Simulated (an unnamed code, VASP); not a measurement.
**One calculation of Ir3C, two programs**

```
CELL_PARAMETERS angstrom
2.69465 0.00000 0.00000
0.00000 2.69465 0.00000
0.00000 0.00000 20.63396
ATOMIC_POSITIONS crystal
Ir 0.50000 0.50000 0.19386
Ir 0.00000 0.00000 0.28191
Ir 0.50000 0.50000 0.36997
C 0.83333 0.50000 0.52651
```

Alike in both runs: task single point; functional LDA; k mesh 10 × 10 × 1; occupations gaussian, width 0.1 eV; collinear spin.

|  | VASP | unnamed code |
| --- | --- | --- |
| version | VASP 6.6.1 | unnamed code |
| potentials or method | VASP PAW LDA potentials, release 64 (Ir, C) | scalar-relativistic, plane waves, PAW |
| plane-wave cutoff (eV) | 520 | 420 |
| valence electrons in the cell | 31 | 55 |

```csv
,VASP,unnamed code,unnamed code less VASP
gap on the k mesh at the Fermi level (eV),none,none,-
rms of the force components (eV/Å),0.441,0.406,-0.0347
net moment per atom (μB),0.00,0.00,0.000
```

The unnamed code warns that its potentials were made for another functional, while VASP's fit it. LDA's correlation is that of Perdew and Zunger in VASP and of Perdew and Wang (1992) in the unnamed code. Atom by atom the forces differ by 0.063 eV/Å (rms over components). A gap of «none» marks a metal or a gap that the smearing closes. VASP's potentials hold 31 valence electrons a cell and the unnamed code's 55, so a difference there can come from the potentials and not from the codes. The unnamed code's warnings: seeded moment not kept.

Spin-orbit coupling is off throughout.

Cost of the runs:

|  | VASP | unnamed code |
| --- | --- | --- |
| wall time | not given | 102 s |
| run on | 1 core | 1 thread |
| processor | Intel Xeon 8259CL | Arm Neoverse V1 |
| launch command | `mpirun -np 1 vasp_std > vasp.out` | `dft run input.yaml --threads 1 --pin off --max-ram 3072MiB --backend cpu --events-out ev --progress --plain --runs-dir out` |

Each run was timed once on a shared host, so it is rough. A time includes anything else that the run computed. The unnamed code was a development build.
